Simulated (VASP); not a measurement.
# MoH3 (Pm-3m) in VASP: a series of runs, part 2 of 2

VASP 6.6.1. The steps go on from the part before.

## 4. Single point, PBE, collinear spin

This run uses another cell than the first one, of 12.34 Å³/atom.

INCAR

```
PREC = Accurate
ENCUT = 520
EDIFF = 1E-6
ISMEAR = 0
SIGMA = 0.01
LREAL = False
LASPH = True
NELM = 150
ALGO = Normal
ISIF = 2
LWAVE = False
LCHARG = False
ISPIN = 2
MAGMOM = 0 0 0 1.41
LORBIT = 11
LMAXMIX = 4
GGA = PE
NBANDS = 20
```

KPOINTS

```
Automatic mesh
0
Gamma
  10 10 10
```

POSCAR

```
MoH3
1.0
    3.6685918878      0.0000000000      0.0000000000
    0.0000000000      3.6685918878      0.0000000000
    0.0000000000      0.0000000000      3.6685918878
H Mo
3 1
Direct
    0.5000000000      0.0000000000      0.0000000000
    0.0000000000      0.5000000000      0.0000000000
    0.0000000000      0.0000000000      0.5000000000
    0.0000000000      0.0000000000      0.0000000000
```

Potentials or basis: VASP PAW PBE potentials, release 64 (H, Mo_sv).

Command:

```bash
> cat potpaw_PBE.64/H/POTCAR potpaw_PBE.64/Mo_sv/POTCAR > POTCAR
> mpirun -np 1 vasp_std > vasp.out
```

OUTCAR:

```text
PREC = Accurate
   ENCUT = 520
   EDIFF = 1E-6
   ISMEAR = 0
   LREAL = False
   LASPH = True
   NELM = 150
   ISIF = 2
   ISPIN = 2
   LORBIT = 11
   GGA = PE

 ion  position               nearest neighbor table
   1  0.500  0.000  0.000-   4 1.83   4 1.83
   2  0.000  0.500  0.000-   4 1.83   4 1.83
   3  0.000  0.000  0.500-   4 1.83   4 1.83
   4  0.000  0.000  0.000-   1 1.83   2 1.83   3 1.83   3 1.83   2 1.83   1 1.83

  LATTYP: Found a simple cubic cell.
 ALAT       =     3.6685918878

  Lattice vectors:

 A1 = (   3.6685918878,   0.0000000000,   0.0000000000)
 A2 = (   0.0000000000,   3.6685918878,   0.0000000000)
 A3 = (   0.0000000000,   0.0000000000,   3.6685918878)

Analysis of symmetry for initial positions (statically):
=====================================================================
[... 1307 lines left out ...]

 [... further k-points ...]

------------------------ aborting loop because EDIFF is reached ----------------------------------------

  FORCE on cell =-STRESS in cart. coord.  units (eV):
  Direction    XX          YY          ZZ          XY          YZ          ZX
  --------------------------------------------------------------------------------------
  -------------------------------------------------------------------------------------
  Total       -0.0008452     -0.0008452     -0.0008452      0.0000000     -0.0000000      0.0000000
  in kB       -0.0274260     -0.0274260     -0.0274260      0.0000000     -0.0000000      0.0000000
  external PRESSURE =      -0.0274260 kB  Pullay stress =       0.0000000 kB

 VOLUME and BASIS-vectors are now :
 -----------------------------------------------------------------------------
  energy-cutoff  :      520.00
  volume of cell :       49.37
      direct lattice vectors                 reciprocal lattice vectors
     3.668591888  0.000000000  0.000000000     0.272584150  0.000000000  0.000000000
     0.000000000  3.668591888  0.000000000     0.000000000  0.272584150  0.000000000
     0.000000000  0.000000000  3.668591888     0.000000000  0.000000000  0.272584150

 POSITION                                       TOTAL-FORCE (eV/Angst)
 -----------------------------------------------------------------------------------
      1.83430      0.00000      0.00000         0.000000      0.000000      0.000000
      0.00000      1.83430      0.00000         0.000000      0.000000      0.000000
      0.00000      0.00000      1.83430         0.000000      0.000000      0.000000
      0.00000      0.00000      0.00000         0.000000      0.000000      0.000000
 -----------------------------------------------------------------------------------
    total drift:                                0.000000     -0.000000     -0.000000

  FREE ENERGIE OF THE ION-ELECTRON SYSTEM (eV)
  ---------------------------------------------------
  free  energy   TOTEN  =       -18.4528081077 eV

  energy  without entropy=      -18.4528081077  energy(sigma->0) =      -18.45280811

 total charge

# of ion       s       p       d       tot
------------------------------------------
    1        0.579   0.009   0.000   0.588
    2        0.579   0.009   0.000   0.588
    3        0.579   0.009   0.000   0.588
    4        2.269   6.150   3.751  12.170
--------------------------------------------------
tot          4.007   6.177   3.751  13.935

 magnetization (x)

# of ion       s       p       d       tot
------------------------------------------
    1       -0.024   0.005   0.000  -0.019
    2       -0.024   0.005   0.000  -0.019
    3       -0.024   0.005   0.000  -0.019
    4        0.024   0.014   2.518   2.556
--------------------------------------------------
tot         -0.049   0.031   2.518   2.500
```

stdout:

```text
POSCAR found type information on POSCAR H Mo
 POSCAR found :  2 types and       4 ions
 scaLAPACK will be used
 LDA part: xc-table for (Slater+PW92), standard interpolation
 POSCAR, INCAR and KPOINTS ok, starting setup
 FFT: planning ... GRIDC
 FFT: planning ... GRID_SOFT
 FFT: planning ... GRID
 WAVECAR not read
 entering main loop
```

It took 58 s on 1 thread of AMD EPYC 9R45 (Zen 5), shared host; peak memory 0.2 GiB.

Results:

| Property | Result |
| --- | --- |
| Free energy | -18.4528 eV |
| Pressure | 0.0 GPa |
| Band gap on the k mesh | 0.13 eV (least direct gap 0.74 eV) |
| Net moment | 3.00 μB per cell |
| Site moments | H -0.02; Mo +2.56 μB |
| Valence electrons inside the program's atomic spheres | H 0.59; Mo 12.17 |

A k mesh can miss the band edges.

## 5. Single point, PBE, collinear spin

This run uses another cell than the first one, of 12.34 Å³/atom.

INCAR

```
ALGO = Normal
EDIFF = 1E-6
ENCUT = 520
GGA = PE
ISIF = 2
ISMEAR = 0
ISPIN = 2
LASPH = True
LCHARG = False
LMAXMIX = 4
LORBIT = 11
LREAL = False
LWAVE = False
MAGMOM = 0 0 0 1.22
NBANDS = 20
NELM = 150
PREC = Accurate
SIGMA = 0.1
```

KPOINTS

```
k-points
0
Gamma
  14 14 14
```

POSCAR is that of step 4.

Potentials or basis: VASP PAW PBE potentials, release 64 (H, Mo_sv).

Command:

```bash
> cat potpaw_PBE.64/H/POTCAR potpaw_PBE.64/Mo_sv/POTCAR > POTCAR
> mpirun -np 1 vasp_std > vasp.out
```

OUTCAR:

```text
EDIFF = 1E-6
   ENCUT = 520
   GGA = PE
   ISIF = 2
   ISMEAR = 0
   ISPIN = 2
   LASPH = True
   LORBIT = 11
   LREAL = False
   NELM = 150
   PREC = Accurate

 ion  position               nearest neighbor table
   1  0.500  0.000  0.000-   4 1.83   4 1.83
   2  0.000  0.500  0.000-   4 1.83   4 1.83
   3  0.000  0.000  0.500-   4 1.83   4 1.83
   4  0.000  0.000  0.000-   1 1.83   2 1.83   3 1.83   3 1.83   2 1.83   1 1.83

  LATTYP: Found a simple cubic cell.
 ALAT       =     3.6685918878

  Lattice vectors:

 A1 = (   3.6685918878,   0.0000000000,   0.0000000000)
 A2 = (   0.0000000000,   3.6685918878,   0.0000000000)
 A3 = (   0.0000000000,   0.0000000000,   3.6685918878)

Analysis of symmetry for initial positions (statically):
[... 1308 lines left out ...]

 [... further k-points ...]

------------------------ aborting loop because EDIFF is reached ----------------------------------------

  FORCE on cell =-STRESS in cart. coord.  units (eV):
  Direction    XX          YY          ZZ          XY          YZ          ZX
  --------------------------------------------------------------------------------------
  -------------------------------------------------------------------------------------
  Total       -0.0083022     -0.0083022     -0.0083022     -0.0000000     -0.0000000      0.0000000
  in kB       -0.2694063     -0.2694063     -0.2694063     -0.0000000     -0.0000000      0.0000000
  external PRESSURE =      -0.2694063 kB  Pullay stress =       0.0000000 kB

 VOLUME and BASIS-vectors are now :
 -----------------------------------------------------------------------------
  energy-cutoff  :      520.00
  volume of cell :       49.37
      direct lattice vectors                 reciprocal lattice vectors
     3.668591888  0.000000000  0.000000000     0.272584150  0.000000000  0.000000000
     0.000000000  3.668591888  0.000000000     0.000000000  0.272584150  0.000000000
     0.000000000  0.000000000  3.668591888     0.000000000  0.000000000  0.272584150

 POSITION                                       TOTAL-FORCE (eV/Angst)
 -----------------------------------------------------------------------------------
      1.83430      0.00000      0.00000         0.000000      0.000000      0.000000
      0.00000      1.83430      0.00000         0.000000      0.000000      0.000000
      0.00000      0.00000      1.83430         0.000000      0.000000      0.000000
      0.00000      0.00000      0.00000         0.000000      0.000000      0.000000
 -----------------------------------------------------------------------------------
    total drift:                               -0.000000     -0.000000     -0.000000

  FREE ENERGIE OF THE ION-ELECTRON SYSTEM (eV)
  ---------------------------------------------------
  free  energy   TOTEN  =       -18.4534373308 eV

  energy  without entropy=      -18.4529515322  energy(sigma->0) =      -18.45319443

 total charge

# of ion       s       p       d       tot
------------------------------------------
    1        0.579   0.009   0.000   0.588
    2        0.579   0.009   0.000   0.588
    3        0.579   0.009   0.000   0.588
    4        2.269   6.150   3.751  12.170
--------------------------------------------------
tot          4.007   6.177   3.751  13.935

 magnetization (x)

# of ion       s       p       d       tot
------------------------------------------
    1       -0.024   0.005   0.000  -0.019
    2       -0.024   0.005   0.000  -0.019
    3       -0.024   0.005   0.000  -0.019
    4        0.024   0.014   2.516   2.554
--------------------------------------------------
tot         -0.049   0.031   2.516   2.497
```

Wall time 1.9 min (1 thread of AMD EPYC 9R45 (Zen 5), shared host); peak memory 0.26 GiB.

Results:

- Free energy: -18.4534 eV
- Pressure: 0.0 GPa
- Band gap on the k mesh: 0.13 eV (least direct gap 0.73 eV)
- Net moment: 3.00 μB per cell
- Site moments: H -0.02; Mo +2.55 μB
- Valence electrons inside the program's atomic spheres: H 0.59; Mo 12.17

Levels at points of the mesh, in eV from the valence-band top:
Spin up:
```
           k point  band 7  band 8  band 9  band 10  band 11  band 12  band 13  band 14
(0.00, 0.00, 0.00)   -5.21   -0.05   -0.05    -0.05     7.56     7.56     7.56     9.35
(0.50, 0.00, 0.00)   -2.97   -0.70   -0.70     0.00     1.13     6.44     9.65     9.82
(0.50, 0.50, 0.00)   -2.30   -1.89   -0.60    -0.60     0.44     2.51     7.43     8.91
(0.50, 0.50, 0.50)   -1.78   -1.63   -1.63    -1.63     0.47     0.47     5.39     8.05
```
Spin down:
| k point | band 4 | band 5 | band 6 | band 7 | band 8 | band 9 | band 10 | band 11 |
| --- | --- | --- | --- | --- | --- | --- | --- | --- |
| (0.00, 0.00, 0.00) | -33.65 | -6.29 | -4.72 | -4.72 | 2.62 | 2.62 | 2.62 | 8.64 |
| (0.50, 0.00, 0.00) | -33.64 | -5.43 | -4.59 | -2.67 | 1.79 | 1.79 | 2.36 | 2.68 |
| (0.50, 0.50, 0.00) | -33.64 | -4.80 | -2.07 | -2.07 | 0.13 | 1.62 | 1.92 | 1.92 |
| (0.50, 0.50, 0.50) | -33.72 | -1.60 | -1.60 | -1.60 | 0.51 | 0.51 | 0.51 | 1.65 |

## 6. Relaxation of cell and atoms, PBE, collinear spin

This run uses another cell than the first one, of 12.34 Å³/atom.

INCAR

```
PREC = Accurate ; ENCUT = 600
EDIFF = 1E-6 ; ISMEAR = 0
SIGMA = 0.01 ; LREAL = False
LASPH = True ; NELM = 150
ALGO = Normal ; ISIF = 3
LWAVE = False ; LCHARG = False
ISPIN = 2 ; MAGMOM = 0 0 0 1.41
LORBIT = 11 ; LMAXMIX = 4
GGA = PE ; IBRION = 2
NSW = 100 ; EDIFFG = -0.01
```

KPOINTS

```
regular mesh
0
Gamma
  10 10 10
```

POSCAR is that of step 5.

Potentials or basis: VASP PAW PBE potentials, release 64 (H, Mo_sv).

Command:

```bash
> cat potpaw_PBE.64/H/POTCAR potpaw_PBE.64/Mo_sv/POTCAR > POTCAR
> mpirun -np 1 vasp_std > vasp.out
```

Wall time 45 s (1 thread of AMD EPYC 9R45 (Zen 5), shared host); peak memory 0.2 GiB.

The run converged. Its results:

```
Free energy                                           : -18.4541 eV
Pressure after relaxing                               : 0.1 GPa
Band gap on the k mesh                                : 0.13 eV (least direct gap 0.74 eV)
Net moment                                            : 3.00 μB per cell
Site moments                                          : H -0.02; Mo +2.56 μB
Valence electrons inside the program's atomic spheres : H 0.59; Mo 12.17
```

Final structure:
```yaml
crystal:
  lattice:
    - [3.66859, 0.00000, 0.00000]
    - [0.00000, 3.66859, 0.00000]
    - [0.00000, 0.00000, 3.66859]
  atoms:
    - { symbol: H, position: [0.50000, 0.00000, 0.00000] }
    - { symbol: H, position: [0.00000, 0.50000, 0.00000] }
    - { symbol: H, position: [0.00000, 0.00000, 0.50000] }
    - { symbol: Mo, position: [0.00000, 0.00000, 0.00000] }
```

Levels at points of the mesh, in eV from the valence-band top:
Spin up:
```csv
k point,band 7,band 8,band 9,band 10,band 11,band 12,band 13
"(0.00, 0.00, 0.00)",-5.21,-0.05,-0.05,-0.05,7.56,7.56,7.56
"(0.50, 0.00, 0.00)",-2.97,-0.70,-0.70,0.00,1.13,6.44,9.65
"(0.50, 0.50, 0.00)",-2.30,-1.89,-0.60,-0.60,0.44,2.51,7.43
"(0.50, 0.50, 0.50)",-1.78,-1.63,-1.63,-1.63,0.47,0.47,5.39
```
Spin down:
| k point | band 5 | band 6 | band 7 | band 8 | band 9 | band 10 |
| --- | --- | --- | --- | --- | --- | --- |
| (0.00, 0.00, 0.00) | -6.29 | -4.72 | -4.72 | 2.62 | 2.62 | 2.62 |
| (0.50, 0.00, 0.00) | -5.43 | -4.59 | -2.67 | 1.79 | 1.79 | 2.36 |
| (0.50, 0.50, 0.00) | -4.80 | -2.07 | -2.07 | 0.13 | 1.62 | 1.92 |
| (0.50, 0.50, 0.50) | -1.60 | -1.60 | -1.60 | 0.52 | 0.52 | 0.52 |

Caveat: the relaxation stopped at its first step, so nothing moved. A k mesh can miss the band edges.

## 7. Summary

| task | spin | cell | k mesh | cutoff (eV) | smearing | gap on the mesh (eV) | pressure (GPa) | moment (μB) |
| --- | --- | --- | --- | --- | --- | --- | --- | --- |
| single point | off | a = 3.531 Å, 4 atoms | 6 × 6 × 6 | 520 | gaussian 0.1 eV | none | -0.3 | - |
| relaxation of cell and atoms | off | relaxed from a = 3.623 Å, 4 atoms | 6 × 6 × 6 | 600 | gaussian 0.1 eV | none | -0.1 | - |
| single point | collinear | a = 3.669 Å, 4 atoms | 10 × 10 × 10 | 520 | gaussian 0.01 eV | 0.13 | 0.0 | 3.00 |
| single point | collinear | a = 3.669 Å, 4 atoms | 14 × 14 × 14 | 520 | gaussian 0.1 eV | 0.13 | 0.0 | 3.00 |
| relaxation of cell and atoms | collinear | relaxed from a = 3.669 Å, 4 atoms | 10 × 10 × 10 | 600 | gaussian 0.01 eV | 0.13 | 0.1 | 3.00 |

Alike in all rows: level PBE; potentials or basis VASP PAW PBE potentials, release 64 (H, Mo_sv).

Caveats: an odd number of electrons without spin polarisation forces a metal (at least some runs); a magnetic or distorted state may lie lower (at least some runs); the relaxation stopped at its first step, so nothing moved (at least some runs).

Absolute energies hang on the potentials; compare differences alone.
